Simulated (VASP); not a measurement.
# HfS2 in VASP: single point with PBE+D3(BJ)

Aim: the single point of HfS2 with PBE+D3(BJ).

Everything below comes from runs of VASP 6.6.1. Logs are shortened: lines on timing, memory, paths and dates and some standing lists are left out, and cuts for length are marked.

### 1 The cell of the first run

The cell holds a slab with vacuum, 3 atoms: a = 3.571 Å, b = 3.571 Å, c = 22.480 Å, α = 90.00°, β = 90.00°, γ = 120.00°.

### 2 Single point, PBE+D3(BJ)

Input file INCAR:

```
PREC     = Accurate       # precision mode
ENCUT    = 400            # plane-wave cutoff, eV
EDIFF    = 1E-6           # SCF threshold, eV
ISMEAR   = 0              # smearing method
SIGMA    = 0.04           # smearing width, eV
LREAL    = False          # projectors in reciprocal space
LASPH    = True           # aspherical terms in the spheres
NELM     = 120            # most SCF steps
ALGO     = Normal         # electronic algorithm
ISIF     = 2              # what is computed and relaxed
LWAVE    = False          # write WAVECAR
LCHARG   = False          # write CHGCAR
LDIPOL   = True         
IDIPOL   = 3            
DIPOL    = 0.5 0.5 0.403
GGA      = PE             # functional
IVDW     = 12             # dispersion correction
NBANDS   = 18             # bands
GGA_COMPAT= False        
NELMDL   = -8
```

Input file KPOINTS:

```
regular mesh
0
Gamma
  12 12 1
```

Input file POSCAR:

```
HfS2
1.0
    3.5705761999      0.0000000000      0.0000000000
   -1.7852880999      3.0922096952      0.0000000000
    0.0000000000      0.0000000000     22.4800000000
S Hf
2 1
Direct
    0.3333333333      0.6666666667      0.3372681995
    0.6666666667      0.3333333333      0.4687719690
    0.0000000000      0.0000000000      0.4028941480
```

Potentials or basis: VASP PAW PBE potentials, release 64 (S, Hf_pv).

Run with:

```console
$ cat potpaw_PBE.64/S/POTCAR potpaw_PBE.64/Hf_pv/POTCAR > POTCAR
$ mpirun -np 1 vasp_std > vasp.out
```

OUTCAR:

```text
PREC = Accurate
   ENCUT = 400
   EDIFF = 1E-6
   ISMEAR = 0
   LREAL = False
   LASPH = True
   NELM = 120
   ISIF = 2
   GGA = PE
   IVDW = 12
   NELMDL = -8
 IVDW          = 12

 ion  position               nearest neighbor table
   1  0.333  0.667  0.337-   3 2.53   3 2.53   3 2.53
   2  0.667  0.333  0.469-   3 2.54   3 2.54   3 2.54
   3  0.000  0.000  0.403-   1 2.53   1 2.53   1 2.53   2 2.54   2 2.54   2 2.54

  LATTYP: Found a hexagonal cell.
 ALAT       =     3.5705761999
 C/A-ratio  =     6.2959026055

  Lattice vectors:

 A1 = (   3.5705761999,   0.0000000000,   0.0000000000)
 A2 = (  -1.7852880999,   3.0922096952,   0.0000000000)
 A3 = (   0.0000000000,   0.0000000000,  22.4800000000)

Analysis of symmetry for initial positions (statically):
=====================================================================
 Subroutine PRICEL returns:
 Original cell was already a primitive cell.

 Routine SETGRP: Setting up the symmetry group for a
 hexagonal supercell.

 Subroutine GETGRP returns: Found  6 space group operations
 (whereof  6 operations were pure point group operations)
 out of a pool of 24 trial point group operations.

The static configuration has the point symmetry C_3v.

Analysis of symmetry for dynamics (positions and initial velocities):
=====================================================================
 Subroutine PRICEL returns:
 Original cell was already a primitive cell.

 Routine SETGRP: Setting up the symmetry group for a
 hexagonal supercell.

 Subroutine GETGRP returns: Found  6 space group operations
 (whereof  6 operations were pure point group operations)
 out of a pool of 24 trial point group operations.

The dynamic configuration has the point symmetry C_3v.

 Subroutine INISYM returns: Found  6 space group operations
 (whereof  6 operations are pure point group operations),
 and found     1 'primitive' translations

----------------------------------------------------------------------------------------

                                     Primitive cell

  volume of cell :     248.2010

  direct lattice vectors                    reciprocal lattice vectors
     3.570576200  0.000000000  0.000000000     0.280066842  0.161696667  0.000000000
    -1.785288100  3.092209695  0.000000000     0.000000000  0.323393333  0.000000000
     0.000000000  0.000000000 22.480000000     0.000000000  0.000000000  0.044483986

  length of vectors
     3.570576200  3.570576200 22.480000000     0.323393333  0.323393333  0.044483986

  position of ions in fractional coordinates (direct lattice)
     0.333333333  0.666666667  0.337268200
     0.666666667  0.333333333  0.468771969
     0.000000000  0.000000000  0.402894148
[... 83 lines left out ...]
   NELECT =      22.0000    total number of electrons
   NUPDOWN=      -1.0000    fix difference up-down
   EMIN   =  10.00;   EMAX   =-10.00  energy-range for DOS
   EFERMI =   0.00;   METHOD = LEGACY
   ISMEAR =     0;   SIGMA  =   0.04  broadening in eV -4-tet -1-fermi 0-gaus
   EFERMI_NEDOS =   21; number of points for ismear=-14 and -15
   IALGO  =     38    algorithm
   IMIX   =      4    mixing-type and parameters
     AMIX     =   0.40;   BMIX     =  1.00
     AMIX_MAG =   1.60;   BMIX_MAG =  1.00
  volume/ion in A,a.u.               =      82.73       558.31
  Fermi-wavevector in a.u.,A,eV,Ry     =   0.729930  1.379368  7.249154  0.532798
  Thomas-Fermi vector in A             =   1.821774
   LORBIT       =      0    0 simple, 1 ext, 2 COOP (PROOUT), +10 PAW based schemes
   GGA     = PE    functional components
   LHFCALC =     F    Hartree Fock is set to
   AEXX    =    0.0000 exact exchange contribution
   IVDW    =    12    specifies the selected vdW correction
   LEPSILON=     F    determine dielectric tensor
   LRPA    =     F    only Hartree local field effects (RPA)
 non-spin polarized calculation
 Gauss-broadening in eV      SIGMA  =   0.04
  energy-cutoff  :      400.00
  volume of cell :      248.20
 maximum number of plane-waves:      4548
 NGX is ok and might be reduce to    24
   NGX = 11   NGY = 11   NGZ = 73

 dipolmoment           0.000000      0.000000     -0.000001 electrons x Angstroem

 number of electron      22.0000000 magnetization

 dipolmoment           0.000000      0.000000      0.001150 electrons x Angstroem

 Free energy of the ion-electron system (eV)
  ---------------------------------------------------
  ext. energy  EPLUGINS =         0.00000000
  ---------------------------------------------------
  free energy    TOTEN  =       -22.89319837 eV

  energy without entropy =      -22.89319837  energy(sigma->0) =      -22.89319837

 E-fermi :  -3.4797     XC(G=0):  -3.0222

 val. band max:       -3.6787082314   @ k =   0.0000   0.0000   0.0000
 cond. band min:      -2.6291497300   @ k =   0.5000  -0.0000   0.0000
 fundamental gap:      1.0495585014
 Fermi energy:        -3.4796873713

 k-point     1 :       0.0000    0.0000    0.0000
  band No.  band energies     occupation
      1     -34.3299      2.00000
      2     -34.2128      2.00000
      3     -34.2128      2.00000
      4     -16.6784      2.00000
      5     -15.2964      2.00000
      6      -7.9993      2.00000
[... 376 lines left out ...]
      5     -15.1369      2.00000
      6      -7.5180      2.00000
[... 10 lines left out ...]
     17       4.1967      0.00000
     18       5.4848      0.00000

------------------------ aborting loop because EDIFF is reached ----------------------------------------

 vacuum level on the upper side and lower side of the slab       (xc-potential included)        -0.099        -0.111

 Edisp (eV)   -0.70271

 E8    (eV) :    -0.3226

  FORCE on cell =-STRESS in cart. coord.  units (eV):
  Direction    XX          YY          ZZ          XY          YZ          ZX
  --------------------------------------------------------------------------------------
  -------------------------------------------------------------------------------------
  Total       0.64910     0.64910    -0.27361     0.00000     0.00000     0.00000
  in kB       4.19007     4.19007    -1.76618     0.00000     0.00000     0.00000
  external pressure =        2.20 kB  Pullay stress =        0.00 kB

 VOLUME and BASIS-vectors are now :
 -----------------------------------------------------------------------------
  energy-cutoff  :      400.00
  volume of cell :      248.20
      direct lattice vectors                 reciprocal lattice vectors
     3.570576200  0.000000000  0.000000000     0.280066842  0.161696667  0.000000000
    -1.785288100  3.092209695  0.000000000     0.000000000  0.323393333  0.000000000
     0.000000000  0.000000000 22.480000000     0.000000000  0.000000000  0.044483986

 POSITION                                       TOTAL-FORCE (eV/Angst)
 -----------------------------------------------------------------------------------
     -0.00000      2.06147      7.58179         0.000000      0.000000      0.056015
      1.78529      1.03074     10.53799         0.000000      0.000000     -0.109272
      0.00000      0.00000      9.05706        -0.000000      0.000000      0.053257
 -----------------------------------------------------------------------------------
    total drift:                               -0.000000      0.000000     -0.000220

  FREE ENERGIE OF THE ION-ELECTRON SYSTEM (eV)
  ---------------------------------------------------
  free  energy   TOTEN  =       -23.5959087677 eV

  energy  without entropy=      -23.5959087677  energy(sigma->0) =      -23.59590877

 vacuum level on the upper side and lower side of the slab         2.424         2.407
```

stdout:

```text
POSCAR found type information on POSCAR S Hf
 POSCAR found :  2 types and       3 ions
 scaLAPACK will be used
 LDA part: xc-table for (Slater+PW92), standard interpolation
 POSCAR, INCAR and KPOINTS ok, starting setup
 FFT: planning ... GRIDC
 FFT: planning ... GRID_SOFT
 FFT: planning ... GRID
 WAVECAR not read
 entering main loop
```

It took 55 s on 1 thread of Intel Xeon (Emerald Rapids), shared host; peak memory 0.28 GiB.

Results:

```yaml
Free_energy: -23.5959 eV
Largest_force: 0.109 eV/Å
Band_gap_on_the_k_mesh: 1.05 eV (least direct gap 2.05 eV)
Dispersion_energy_per_atom: -0.234 eV
```

Forces on the atoms (eV/Å):
```
S    0.000  0.000  0.056
S    0.000  0.000 -0.109
Hf   0.000  0.000  0.053
```

Caveat: spin-orbit coupling is left out, which moves the levels of the heavy elements.
